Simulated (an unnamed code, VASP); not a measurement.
Ru in VASP and in the unnamed code

The input INCAR:

```
PREC     = Accurate       # precision mode
ENCUT    = 500            # plane-wave cutoff, eV
EDIFF    = 1E-7           # SCF threshold, eV
ISMEAR   = 0              # smearing method
SIGMA    = 0.1            # smearing width, eV
LREAL    = F              # projectors in reciprocal space
LASPH    = T              # aspherical terms in the spheres
NELM     = 120            # most SCF steps
ALGO     = Normal         # electronic algorithm
ISIF     = 3              # what is computed and relaxed
LWAVE    = F              # write WAVECAR
LCHARG   = F              # write CHGCAR
GGA      = PE             # functional
IBRION   = 2              # ionic algorithm
NSW      = 100            # ionic steps
EDIFFG   = -0.01          # ionic threshold
GGA_COMPAT= F            
NELMIN   = 4
```

KPOINTS

```
Automatic mesh
0
Gamma
  10 10 10
```

File POSCAR:

```
Ru
1.0
    0.0000000000      3.5290697159      3.5290697159
    3.5290697159      0.0000000000      3.5290697159
    3.5290697159      3.5290697159      0.0000000000
Ru
6
Direct
    0.1250000000      0.1250000000      0.1250000000
    0.1250000000      0.1250000000      0.6250000000
    0.1250000000      0.6250000000      0.1250000000
    0.6250000000      0.1250000000      0.1250000000
    0.5000000000      0.5000000000      0.5000000000
    0.7500000000      0.7500000000      0.7500000000
```

Input for the unnamed code:

```yaml
crystal:
  lattice:
    - [0.0, 3.5290697159, 3.5290697159]
    - [3.5290697159, 0.0, 3.5290697159]
    - [3.5290697159, 3.5290697159, 0.0]
  atoms:
    - { symbol: Ru, position: [0.125, 0.125, 0.125] }
    - { symbol: Ru, position: [0.125, 0.125, 0.625] }
    - { symbol: Ru, position: [0.125, 0.625, 0.125] }
    - { symbol: Ru, position: [0.625, 0.125, 0.125] }
    - { symbol: Ru, position: [0.5, 0.5, 0.5] }
    - { symbol: Ru, position: [0.75, 0.75, 0.75] }
basis:
  ecutwfc: 420
  ecutrho_ratio: 8
kpoints:
  mp_grid: { grid: [10, 10, 10] }
hamiltonian:
  xc: pbe
scf:
  occupations: { method: gaussian, width: 0.1 }
output:
  forces: true
  eigenvalues: true
  stress: true
relax:
  adjacent_minimum: "off"
  f_tol: 0.01
  max_steps: 80
  cell: { stress_tol: 0.05 }
```

Alike in both runs: task relaxation of cell and atoms; functional PBE; k mesh 10 × 10 × 10; occupations gaussian, width 0.1 eV; no spin polarisation.

|  | VASP | unnamed code |
| --- | --- | --- |
| version | VASP 6.6.1 | unnamed code |
| potentials or method | VASP PAW PBE potentials, release 64 (Ru_pv) | scalar-relativistic, plane waves, PAW |
| plane-wave cutoff (eV) | 500 | 420 |
| valence electrons in the cell | 84 | 96 |

|  | VASP | unnamed code | unnamed code less VASP |
| --- | --- | --- | --- |
| gap on the k mesh at the Fermi level, each at its own relaxed structure (eV) | none | none | - |
| relaxed volume (Å³/atom) | 14.66 | 14.66 | -0.002 |
| relaxed length of the cell vector where the two differ most in proportion (Å) | 4.992 | 4.992 | -0.0003 |

A gap of «none» marks a metal or a gap that the smearing closes. VASP's potentials hold 84 valence electrons a cell and the unnamed code's 96, so a difference there can come from the potentials and not from the codes.

Time and hardware:

|  | VASP | unnamed code |
| --- | --- | --- |
| wall time | not given | 107 s |
| run on | 1 core | 1 thread |
| processor | virtual AMD Turin | Arm Neoverse N1 |
| launch command | `mpirun -np 1 vasp_std > vasp.out` | `dft run input.yaml --threads 1 --pin off --max-ram 2560MiB --backend cpu --events-out ev --progress --plain --runs-dir out` |

Each run was timed once on a host shared with other jobs, which can slow it. The unnamed code's time covers its whole relaxation, of 4 steps. The unnamed code was a development build. These times show the scale of the cost.
